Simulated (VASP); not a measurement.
# AlGaN2 (P1) in VASP: a series of runs, part 2 of 2

VASP 6.6.1. Earlier steps stand in the parts before.

### Step 3. Single point, LDA

This run uses another cell than the first one, of 10.92 Å³/atom.

INCAR reads:

```
  ALGO = Normal
  EDIFF = 1E-6
  ENCUT = 600
  GGA_COMPAT = F
  ISIF = 2
  ISMEAR = 0
  LASPH = T
  LCHARG = F
  LREAL = F
  LWAVE = F
  NBANDS = 66
  NELM = 120
  PREC = Accurate
  SIGMA = 0.1
```

KPOINTS reads:

```
k-points
0
Gamma
  4 4 4
```

POSCAR reads:

```
AlGaN2
1.0
    4.7257500000     -2.7284130346      0.0000000000
   -3.1505000000      0.0000000000     -5.0835000000
    3.1505000000      5.4568260692      0.0000000000
Al Ga N
4 4 8
Direct
    0.3333333300      0.0000000000      0.0000000000
    0.8333333300      0.0000000000      0.2500000000
    0.9166666700      0.5000000000      0.1250000000
    0.4166666700      0.5000000000      0.3750000000
    0.3333333300      0.0000000000      0.5000000000
    0.8333333300      0.0000000000      0.7500000000
    0.9166666700      0.5000000000      0.6250000000
    0.4166666700      0.5000000000      0.8750000000
    0.6448333300      0.6230000000      0.1557500000
    0.1448333300      0.6230000000      0.4057500000
    0.6448333300      0.6230000000      0.6557500000
    0.1448333300      0.6230000000      0.9057500000
    0.7281666700      0.1230000000      0.0307500000
    0.2281666700      0.1230000000      0.2807500000
    0.7281666700      0.1230000000      0.5307500000
    0.2281666700      0.1230000000      0.7807500000
```

Potentials or basis: VASP PAW LDA potentials, release 64 (Al, Ga_d, N).

On the command line:

```bash
> cat potpaw_LDA.64/Al/POTCAR potpaw_LDA.64/Ga_d/POTCAR potpaw_LDA.64/N/POTCAR > POTCAR
> mpirun -np 1 vasp_std > vasp.out
```

OUTCAR:

```text
EDIFF = 1E-6
   ENCUT = 600
   ISIF = 2
   ISMEAR = 0
   LASPH = T
   LREAL = F
   NELM = 120
   PREC = Accurate

 ion  position               nearest neighbor table
   1  0.333  0.000  0.000-  12 1.92  14 1.92  16 1.92  13 1.92   4 3.13   3 3.13   8 3.13   7 3.13
                             3 3.13   8 3.13   2 3.15   2 3.15
   2  0.833  0.000  0.250-   9 1.92  15 1.92  13 1.92  14 1.92   7 3.13   4 3.13   3 3.13   8 3.13
                             4 3.13   3 3.13   1 3.15   1 3.15
   3  0.917  0.500  0.125-  13 1.92  12 1.92  10 1.92   9 1.92   1 3.13   6 3.13   2 3.13   5 3.13
                             2 3.13   1 3.13   4 3.15   4 3.15
   4  0.417  0.500  0.375-  14 1.92   9 1.92  11 1.92  10 1.92   2 3.13   1 3.13   6 3.13   5 3.13
                             5 3.13   2 3.13   3 3.15   3 3.15
   5  0.333  0.000  0.500-  10 1.92  16 1.92  14 1.92  15 1.92   4 3.13   3 3.13   4 3.13
   6  0.833  0.000  0.750-  11 1.92  13 1.92  15 1.92  16 1.92   3 3.13   4 3.13
   7  0.917  0.500  0.625-  15 1.92  10 1.92  12 1.92  11 1.92   2 3.13   1 3.13
   8  0.417  0.500  0.875-  16 1.92  11 1.92   9 1.92  12 1.92   2 3.13   1 3.13   1 3.13
   9  0.645  0.623  0.156-   2 1.92   4 1.92   8 1.92   3 1.92
  10  0.145  0.623  0.406-   5 1.92   7 1.92   3 1.92   4 1.92
  11  0.645  0.623  0.656-   6 1.92   8 1.92   4 1.92   7 1.92
  12  0.145  0.623  0.906-   1 1.92   3 1.92   7 1.92   8 1.92
  13  0.728  0.123  0.031-   3 1.92   6 1.92   2 1.92   1 1.92
  14  0.228  0.123  0.281-   4 1.92   1 1.92   5 1.92   2 1.92
  15  0.728  0.123  0.531-   7 1.92   2 1.92   6 1.92   5 1.92
  16  0.228  0.123  0.781-   8 1.92   5 1.92   1 1.92   6 1.92

  LATTYP: Found a base centered monoclinic cell.
 ALAT       =    10.6439437827
 B/A-ratio  =     0.5126695688
 C/A-ratio  =     0.5919798271
 COS(beta)  =    -0.2959899135

  Lattice vectors:

 A1 = (   1.5752500000,  -2.7284130346,  -5.0835000000)
 A2 = (  -3.1505000000,   0.0000000000,  -5.0835000000)
 A3 = (   3.1505000000,   5.4568260692,   0.0000000000)

Analysis of symmetry for initial positions (statically):
=====================================================================
 Subroutine PRICEL returns:
 Original cell was already a primitive cell.

[... 179 lines left out ...]
   LRPA    =     F    only Hartree local field effects (RPA)
 non-spin polarized calculation
 Gauss-broadening in eV      SIGMA  =   0.10
  energy-cutoff  :      600.00
  volume of cell :      174.79
 maximum number of plane-waves:      5851
 NGX is ok and might be reduce to    48
   NGX = 21   NGY = 23   NGZ = 25

 number of electron     104.0000000 magnetization

 Free energy of the ion-electron system (eV)
  ---------------------------------------------------
  ext. energy  EPLUGINS =         0.00000000
  ---------------------------------------------------
  free energy    TOTEN  =      -121.20943096 eV

  energy without entropy =     -121.20943096  energy(sigma->0) =     -121.20943096

 E-fermi :   5.9798     XC(G=0): -11.7050

 val. band max:        5.4885048542   @ k =   0.0000   0.0000   0.0000
 cond. band min:       8.5268008268   @ k =   0.0000   0.0000   0.0000
 fundamental gap:      3.0382959726
 Fermi energy:         5.9798330402

 k-point     1 :       0.0000    0.0000    0.0000
  band No.  band energies     occupation
      1     -10.0235      2.00000
      2      -9.0465      2.00000
      3      -9.0218      2.00000
      4      -8.9012      2.00000
      5      -8.7091      2.00000
      6      -8.5447      2.00000
[... 1597 lines left out ...]
     63      13.4506      0.00000
     64      13.8376      0.00000

 [... further k-points ...]

 [bands above 64 left out]

------------------------ aborting loop because EDIFF is reached ----------------------------------------

  FORCE on cell =-STRESS in cart. coord.  units (eV):
  Direction    XX          YY          ZZ          XY          YZ          ZX
  --------------------------------------------------------------------------------------
  -------------------------------------------------------------------------------------
  Total       -5.4946676     -5.6013658     -2.8356581     -0.0224291      0.0488369      0.0026947
  in kB      -50.3662471    -51.3442837    -25.9927382     -0.2055935      0.4476580      0.0247004
  external PRESSURE =     -42.5677563 kB  Pullay stress =       0.0000000 kB

 VOLUME and BASIS-vectors are now :
 -----------------------------------------------------------------------------
  energy-cutoff  :      600.00
  volume of cell :      174.79
      direct lattice vectors                 reciprocal lattice vectors
     4.725750000 -2.728413035  0.000000000     0.158704967 -0.091628356 -0.098357431
    -3.150500000  0.000000000 -5.083500000     0.000000000  0.000000000 -0.196714862
     3.150500000  5.456826069  0.000000000     0.079352484  0.137442534 -0.049178715

 POSITION                                       TOTAL-FORCE (eV/Angst)
 -----------------------------------------------------------------------------------
      1.57525     -0.90947      0.00000         0.025389     -0.034390     -0.147096
      4.72575     -0.90947      0.00000        -0.006657     -0.035900     -0.141064
      3.15050     -1.81894     -2.54175        -0.035198     -0.029882     -0.137948
      1.57525      0.90947     -2.54175         0.009678      0.008311     -0.136402
      3.15050      1.81894      0.00000        -0.001182      0.036582     -0.106834
      6.30100      1.81894      0.00000         0.014810      0.017316     -0.109154
[... 8 lines left out ...]
      4.72575      0.90947     -0.62527        -0.002664     -0.802453      0.437343
      3.15050      3.63788     -0.62527         0.681297      0.377631      0.437198
 -----------------------------------------------------------------------------------
    total drift:                                0.000014      0.000046     -0.000362

  FREE ENERGIE OF THE ION-ELECTRON SYSTEM (eV)
  ---------------------------------------------------
  free  energy   TOTEN  =      -121.2094309577 eV

  energy  without entropy=     -121.2094309577  energy(sigma->0) =     -121.20943096
```

Wall time 13 min (1 thread of Intel Xeon Platinum 8259CL at 2.50GHz (Skylake/Cascade Lake), shared host); peak memory 0.51 GiB.

What came out:

```
Free energy            : -121.2094 eV
Pressure               : -4.3 GPa
Largest force          : 1.101 eV/Å
Band gap on the k mesh : 3.04 eV
```

Forces in eV/Å, atoms in the order of the input:
```
Al   0.025 -0.034 -0.147
Al  -0.007 -0.036 -0.141
Al  -0.035 -0.030 -0.138
Al   0.010  0.008 -0.136
Ga  -0.001  0.037 -0.107
Ga   0.015  0.017 -0.109
Ga   0.021  0.034 -0.113
Ga  -0.028 -0.015 -0.110
N    0.725  0.439 -0.185
N    0.008 -0.812  0.743
N   -0.697 -0.413  0.434
N   -0.006  0.800 -0.486
N    0.005  0.825 -0.192
N   -0.714 -0.395 -0.187
N   -0.003 -0.802  0.437
N    0.681  0.378  0.437
```

Caveat: the cell stands under tension; forces of over 1 eV/Å act on the atoms, so gaps and moduli don't describe the material at rest.
